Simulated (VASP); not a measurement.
# Cr (Fd-3m) in VASP: single point with LDA

Aim: the single point of Cr with LDA.

All numbers are computed with VASP 6.6.1; they aren't measurements. Logs are shortened: lines on timing, memory, paths and dates and some standing lists are left out, and cuts for length are marked.

### Step 1. The cell of the first run

It takes space group Fd-3m (No. 227, cubic). The conventional cell has a = 4.147 Å, b = 4.147 Å, c = 4.147 Å, α = 90.00°, β = 90.00°, γ = 90.00°. Cr (site symmetry -43m) has 4 Cr at 1.80 Å within 2.4 Å.

This isn't the form of Cr at room conditions, which is bcc.

### Step 2. Single point, LDA, collinear spin, ferromagnetic start

INCAR

```
ALGO = Normal
EDIFF = 1E-6
ENCUT = 700
GGA = CA
GGA_COMPAT = F
ISIF = 2
ISMEAR = -1
ISPIN = 2
LASPH = T
LCHARG = F
LMAXMIX = 4
LORBIT = 11
LREAL = F
LWAVE = F
MAGMOM = 2 2
NBANDS = 25
NELM = 200
PREC = Accurate
SIGMA = 0.1
```

KPOINTS

```
k-points
0
Gamma
  15 15 15
```

POSCAR

```
Cr
1.0
    0.0000000000      2.0733681680      2.0733681680
    2.0733681680      0.0000000000      2.0733681680
    2.0733681680      2.0733681680      0.0000000000
Cr
2
Direct
   -0.1250000000     -0.1250000000     -0.1250000000
    0.1250000000      0.1250000000      0.1250000000
```

Potentials or basis: VASP PAW LDA potentials, release 64 (Cr_sv).

Command:

```
$ cat potpaw_LDA.64/Cr_sv/POTCAR > POTCAR
$ mpirun -np 1 vasp_std > vasp.out
```

OUTCAR:

```text
EDIFF = 1E-6
   ENCUT = 700
   GGA = CA
   ISIF = 2
   ISMEAR = -1
   ISPIN = 2
   LASPH = T
   LORBIT = 11
   LREAL = F
   NELM = 200
   PREC = Accurate

 ion  position               nearest neighbor table
   1  0.875  0.875  0.875-   2 1.80   2 1.80   2 1.80   2 1.80
   2  0.125  0.125  0.125-   1 1.80   1 1.80   1 1.80   1 1.80

  LATTYP: Found a face centered cubic cell.
 ALAT       =     4.1467363360

  Lattice vectors:

 A1 = (   0.0000000000,   2.0733681680,   2.0733681680)
 A2 = (   2.0733681680,   0.0000000000,   2.0733681680)
 A3 = (   2.0733681680,   2.0733681680,   0.0000000000)

Analysis of symmetry for initial positions (statically):
=====================================================================
 Subroutine PRICEL returns:
 Original cell was already a primitive cell.

 Routine SETGRP: Setting up the symmetry group for a
 face centered cubic supercell.

 Subroutine GETGRP returns: Found 48 space group operations
 (whereof 12 operations were pure point group operations)
 out of a pool of 48 trial point group operations.

The static configuration has the point symmetry D_3d.
 The point group associated with its full space group is O_h .

Analysis of symmetry for dynamics (positions and initial velocities):
=====================================================================
 Subroutine PRICEL returns:
 Original cell was already a primitive cell.

 Routine SETGRP: Setting up the symmetry group for a
 face centered cubic supercell.

 Subroutine GETGRP returns: Found 48 space group operations
 (whereof 12 operations were pure point group operations)
 out of a pool of 48 trial point group operations.

The dynamic configuration has the point symmetry D_3d.
 The point group associated with its full space group is O_h .

Analysis of structural, dynamic, and magnetic symmetry:
=====================================================================
 Subroutine PRICEL returns:
 Original cell was already a primitive cell.

 Routine SETGRP: Setting up the symmetry group for a
 face centered cubic supercell.

 Subroutine GETGRP returns: Found 48 space group operations
 (whereof 12 operations were pure point group operations)
 out of a pool of 48 trial point group operations.

The overall configuration has the point symmetry D_3d.
 The point group associated with its full space group is O_h .

 Subroutine INISYM returns: Found 48 space group operations
 (whereof 12 operations are pure point group operations),
 and found     1 'primitive' translations

----------------------------------------------------------------------------------------

                                     Primitive cell

  volume of cell :      17.8262

  direct lattice vectors                    reciprocal lattice vectors
     0.000000000  2.073368168  2.073368168    -0.241153505  0.241153505  0.241153505
     2.073368168  0.000000000  2.073368168     0.241153505 -0.241153505  0.241153505
     2.073368168  2.073368168  0.000000000     0.241153505  0.241153505 -0.241153505

  length of vectors
     2.932185383  2.932185383  2.932185383     0.417690122  0.417690122  0.417690122

  position of ions in fractional coordinates (direct lattice)
     0.875000000  0.875000000  0.875000000
     0.125000000  0.125000000  0.125000000

  ion indices of the primitive-cell ions
   primitive index   ion index
                 1           1
                 2           2

----------------------------------------------------------------------------------------

 KPOINTS: k-points

Automatic generation of k-mesh.
 Grid dimensions read from file:
 generate k-points for:   15   15   15

 Generating k-lattice:

  Cartesian coordinates                     Fractional coordinates (reciprocal lattice)
    -0.016076900  0.016076900  0.016076900     0.066666667  0.000000000  0.000000000
     0.016076900 -0.016076900  0.016076900     0.000000000  0.066666667  0.000000000
     0.016076900  0.016076900 -0.016076900     0.000000000  0.000000000  0.066666667

  Length of vectors
     0.027846008  0.027846008  0.027846008

  Shift w.r.t. Gamma in fractional coordinates (k-lattice)
     0.000000000  0.000000000  0.000000000

 Subroutine IBZKPT returns following result:
 ===========================================

 Found    120 irreducible k-points:

 Following reciprocal coordinates:
            Coordinates               Weight
  0.000000  0.000000  0.000000      1.000000
  0.066667  0.000000  0.000000      8.000000
  0.133333  0.000000  0.000000      8.000000
  0.200000  0.000000  0.000000      8.000000
  0.266667  0.000000  0.000000      8.000000
  0.333333  0.000000  0.000000      8.000000
[... 16 lines left out ...]
  0.133333  0.133333  0.000000      6.000000
  0.200000  0.133333  0.000000     24.000000
 [... further k-points ...]
   k-points           NKPTS =    120   k-points in BZ     NKDIM =    120   number of bands    NBANDS=     25
   number of dos      NEDOS =    301   number of ions     NIONS =      2
   total plane-waves  NPLWV =  21952
   dimension x,y,z NGX =    28 NGY =   28 NGZ =   28
   dimension x,y,z NGXF=    56 NGYF=   56 NGZF=   56
   ions per type =               2
   NGX,Y,Z   is equivalent  to a cutoff of  15.88, 15.88, 15.88 a.u.
   NGXF,Y,Z  is equivalent  to a cutoff of  31.75, 31.75, 31.75 a.u.
 SYSTEM =  unknown system
   PREC   = accura    normal or accurate (medium, high low for compatibility)
   ISTART =      0    job   : 0-new  1-cont  2-samecut
   ICHARG =      2    charge: 1-file 2-atom 10-const
   ISPIN  =      2    spin polarized calculation?
   LNONCOLLINEAR =      F non collinear calculations
   LSORBIT =      F    spin-orbit coupling
   LASPH  =      T    aspherical Exc in radial PAW
   ENCUT  =  700.0 eV  51.45 Ry    7.17 a.u.   6.33  6.33  6.33*2*pi/ulx,y,z
   NELM   =    200;   NELMIN=  2; NELMDL= -5     # of ELM steps
   EDIFF  = 0.1E-05   stopping-criterion for ELM
   LREAL  =      F    real-space projection
   EDIFFG = 0.1E-04   stopping-criterion for IOM
   NSW    =      0    number of steps for IOM
   IBRION =     -1    ionic relax: 0-MD 1-quasi-New 2-CG
   NFREE  =      0    steps in history (QN), initial steepest desc. (CG)
   ISIF   =      2    stress and relaxation
   ISYM   =      2    0-nonsym 1-usesym 2-fastsym
   POTIM  = 0.5000    time-step for ionic-motion
   TEBEG  =    0.0;   TEEND  =   0.0 temperature during run
   PSTRESS=    0.0 pullay stress
   NELECT =      28.0000    total number of electrons
   NUPDOWN=      -1.0000    fix difference up-down
   EMIN   =  10.00;   EMAX   =-10.00  energy-range for DOS
   EFERMI =   0.00;   METHOD = LEGACY
   ISMEAR =    -1;   SIGMA  =   0.10  broadening in eV -4-tet -1-fermi 0-gaus
   EFERMI_NEDOS =   21; number of points for ismear=-14 and -15
   IALGO  =     38    algorithm
   IMIX   =      4    mixing-type and parameters
     AMIX     =   0.40;   BMIX     =  1.00
     AMIX_MAG =   1.60;   BMIX_MAG =  1.00
  volume/ion in A,a.u.               =       8.91        60.15
  Fermi-wavevector in a.u.,A,eV,Ry     =   1.903010  3.596168 49.272781  3.621447
  Thomas-Fermi vector in A             =   2.941538
   LORBIT       =     11    0 simple, 1 ext, 2 COOP (PROOUT), +10 PAW based schemes
   GGA     = CA    functional components
   LHFCALC =     F    Hartree Fock is set to
   AEXX    =    0.0000 exact exchange contribution
   IVDW    =     0    specifies the selected vdW correction
   LEPSILON=     F    determine dielectric tensor
   LRPA    =     F    only Hartree local field effects (RPA)
 spin polarized calculation
  energy-cutoff  :      700.00
  volume of cell :       17.83
 maximum number of plane-waves:       763
 NGX is ok and might be reduce to    28

 number of electron      28.0000010 magnetization       0.0026729

 number of electron      28.0000010 magnetization      -0.0000368

 Free energy of the ion-electron system (eV)
  ---------------------------------------------------
  ext. energy  EPLUGINS =         0.00000000
  ---------------------------------------------------
  free energy    TOTEN  =       -12.20315985 eV

  energy without entropy =      -12.13905025  energy(sigma->0) =      -12.17110505

 E-fermi :  18.5891     XC(G=0): -15.1866

 val. band max:       18.5649388382   @ k =   0.3333   0.2000   0.0000
 cond. band min:      18.5964607475   @ k =   0.3333   0.2667   0.0667
 fundamental gap:      0.0315219093
 Fermi energy:        18.5891270837

 spin component 1

 k-point     1 :       0.0000    0.0000    0.0000
  band No.  band energies     occupation
      1     -54.0074      1.00000
      2     -50.1777      1.00000
      3     -25.8443      1.00000
      4     -25.8443      1.00000
      5     -25.8443      1.00000
      6     -22.5970      1.00000
[... 17 lines left out ...]
     24      41.9143      0.00000
     25      41.9143      0.00000
[... 621 lines left out ...]
      3     -26.1557      1.00000
      4     -26.1515      1.00000
      5     -25.6027      1.00000
      6     -22.7890      1.00000
[... 17 lines left out ...]
     24      41.4385      0.00000
     25      42.2121      0.00000

 [... further k-points ...]

 spin component 2

 k-point     1 :       0.0000    0.0000    0.0000
  band No.  band energies     occupation
      1     -54.0074      1.00000
      2     -50.1777      1.00000
      3     -25.8443      1.00000
      4     -25.8443      1.00000
      5     -25.8443      1.00000
      6     -22.5970      1.00000
[... 17 lines left out ...]
     24      41.9143      0.00000
     25      41.9143      0.00000
[... 621 lines left out ...]
      3     -26.1557      1.00000
      4     -26.1515      1.00000
      5     -25.6027      1.00000
      6     -22.7891      1.00000
[... 17 lines left out ...]
     24      41.4386      0.00000
     25      42.0034      0.00000

 [... further k-points ...]

------------------------ aborting loop because EDIFF is reached ----------------------------------------

  FORCE on cell =-STRESS in cart. coord.  units (eV):
  Direction    XX          YY          ZZ          XY          YZ          ZX
  --------------------------------------------------------------------------------------
  -------------------------------------------------------------------------------------
  Total       21.5846371     21.5846371     21.5846371      0.0000000     -0.0000000     -0.0000000
  in kB     1939.9746644   1939.9746644   1939.9746644      0.0000000     -0.0000000     -0.0000000
  external PRESSURE =    1939.9746644 kB  Pullay stress =       0.0000000 kB

 VOLUME and BASIS-vectors are now :
 -----------------------------------------------------------------------------
  energy-cutoff  :      700.00
  volume of cell :       17.83
      direct lattice vectors                 reciprocal lattice vectors
     0.000000000  2.073368168  2.073368168    -0.241153505  0.241153505  0.241153505
     2.073368168  0.000000000  2.073368168     0.241153505 -0.241153505  0.241153505
     2.073368168  2.073368168  0.000000000     0.241153505  0.241153505 -0.241153505

 POSITION                                       TOTAL-FORCE (eV/Angst)
 -----------------------------------------------------------------------------------
      3.62839      3.62839      3.62839         0.000000      0.000000      0.000000
      0.51834      0.51834      0.51834        -0.000000     -0.000000     -0.000000
 -----------------------------------------------------------------------------------
    total drift:                                0.000000     -0.000000     -0.000000

  FREE ENERGIE OF THE ION-ELECTRON SYSTEM (eV)
  ---------------------------------------------------
  free  energy   TOTEN  =       -12.2031598469 eV

  energy  without entropy=      -12.1390502526  energy(sigma->0) =      -12.17110505

 total charge

# of ion       s       p       d       tot
------------------------------------------
    1        2.269   6.008   4.629  12.906
    2        2.269   6.008   4.629  12.906
--------------------------------------------------
tot          4.539  12.015   9.257  25.812

 magnetization (x)

# of ion       s       p       d       tot
------------------------------------------
    1       -0.000  -0.000  -0.000  -0.000
    2       -0.000  -0.000  -0.000  -0.000
--------------------------------------------------
tot         -0.000  -0.000  -0.000  -0.000
```

It took 3.3 min on 1 thread of Intel Xeon Platinum 8259CL at 2.50GHz (Skylake/Cascade Lake), shared host; peak memory 0.23 GiB.

Results:

```
Free energy                                           : -12.2032 eV
Pressure                                              : 194.0 GPa
Band gap on the k mesh                                : zero (filled and empty bands overlap)
Net moment                                            : 0.00 μB per cell
Valence electrons inside the program's atomic spheres : Cr 12.91
```

Caveat: atoms lie so close that the PAW spheres overlap strongly, which falsifies energies and pressures; the cell stands under pressure; the moments typed at the start vanished in this run.

The gap in the log of VASP goes by the Fermi energy; the results here count the filled bands.